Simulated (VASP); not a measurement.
A run of VASP 6.6.1 is set up as follows.

Contents of INCAR:

```
  PREC = Accurate
  ENCUT = 500
  EDIFF = 1E-7
  ISMEAR = 0
  SIGMA = 0.1
  LREAL = F
  LASPH = T
  NELM = 120
  ALGO = Normal
  ISIF = 3
  LWAVE = F
  LCHARG = F
  GGA = PS
  IVDW = 13
  IBRION = 2
  NSW = 100
  EDIFFG = -0.002
  GGA_COMPAT = F
  NELMIN = 4
```

File KPOINTS:

```
Automatic mesh
0
Gamma
  18 18 18
```

File POSCAR:

```
Pd
1.0
    0.0000000000      1.9400000000      1.9400000000
    1.9400000000      0.0000000000      1.9400000000
    1.9400000000      1.9400000000      0.0000000000
Pd
1
Direct
    0.0000000000      0.0000000000      0.0000000000
```

Potentials or basis: VASP PAW PBE potentials, release 64 (Pd).

Launch:

```sh
$ cat potpaw_PBE.64/Pd/POTCAR > POTCAR
$ mpirun -np 1 vasp_std > vasp.out
```

Predict the dispersion energy per atom.

-0.294 eV.

What does it give for the space group after relaxing (to 0.1 Å)?

Fm-3m (No. 225).

What does it give for the band gap on the k mesh?

Zero (bands 5 and 6 overlap by 1.67 eV).

The path:
| step | energy change (eV) | largest force (eV/Å) | pressure (GPa) | volume (Å³) |
| --- | --- | --- | --- | --- |
| 1 | 0.0000 | 0.0000 | -4.00 | 14.60 |
| 2 | 0.0076 | 0.0000 | 7.91 | 13.85 |
| 3 | -0.0036 | 0.0000 | -0.04 | 14.32 |
| 4 | -0.0036 | 0.0000 | 0.05 | 14.32 |
| 5 | -0.0036 | 0.0000 | -0.07 | 14.32 |
| 6 | -0.0036 | 0.0000 | 0.01 | 14.32 |

Caveat: the PAW data sets were made with another functional, which shifts forces and pressure a little.

The PBEsol+D4 cell relaxation behind this took 66 s of wall time on one MPI rank of Intel Xeon 8481C. The host was shared with other jobs, which can slow a run.
